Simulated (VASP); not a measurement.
Wanted: the native input for a VASP 6.6.1 run.

```yaml
Task: single point
Functional: PBE
Potentials_or_basis: VASP PAW PBE potentials, release 64 (Si, Al)
Cutoff: 520 eV
k_mesh: 14 × 14 × 1
Occupations: fermi-dirac, width 0.08 eV
Spin: no spin polarisation
Dipole_correction: yes
Further_INCAR_settings: ALGO = Normal; EDIFF = 1e-06; NBANDS = 18
```

The structure of Al5Si lies in POSCAR:

```
Al5Si
1.0
    2.8574853682      0.0000000000      0.0000000000
    0.0000000000      2.8574853682      0.0000000000
    0.0000000000      0.0000000000     26.1027000000
Si Al
1 5
Direct
    0.2500000000      0.2500000000      0.3046289729
    0.7500000000      0.7500000000      0.3834679539
    0.2500000000      0.2500000000      0.4612594304
    0.7500000000      0.7500000000      0.5387405689
    0.2500000000      0.2500000000      0.6165320451
    0.7500000000      0.7500000000      0.6953710288
```

The input as run:

INCAR

```
PREC = Accurate ; ENCUT = 520
EDIFF = 1E-6 ; ISMEAR = -1
SIGMA = 0.08 ; LREAL = F
LASPH = T ; NELM = 60
ALGO = Normal ; ISIF = 2
LWAVE = F ; LCHARG = T
LDIPOL = T ; IDIPOL = 3
DIPOL = 0.5 0.5 0.500 ; GGA = PE
LELF = T ; LVHAR = T
LVACPOTAV = T ; NBANDS = 18
```

KPOINTS

```
regular mesh
0
Gamma
  14 14 1
```

Potentials or basis: VASP PAW PBE potentials, release 64 (Si, Al).

Run with:

```bash
$ cat potpaw_PBE.64/Si/POTCAR potpaw_PBE.64/Al/POTCAR > POTCAR
$ mpirun -np 1 vasp_std > vasp.out
```

Results of the run:

```yaml
Largest_force: 0.596 eV/Å
Band_gap_on_the_k_mesh: zero (an odd number of electrons rules out a gap without spin polarisation)
```

Wall time 2.9 min on 1 thread of AMD EPYC 9R45 96-Core Processor (Zen 5), on a shared host, peak memory 0.34 GiB.
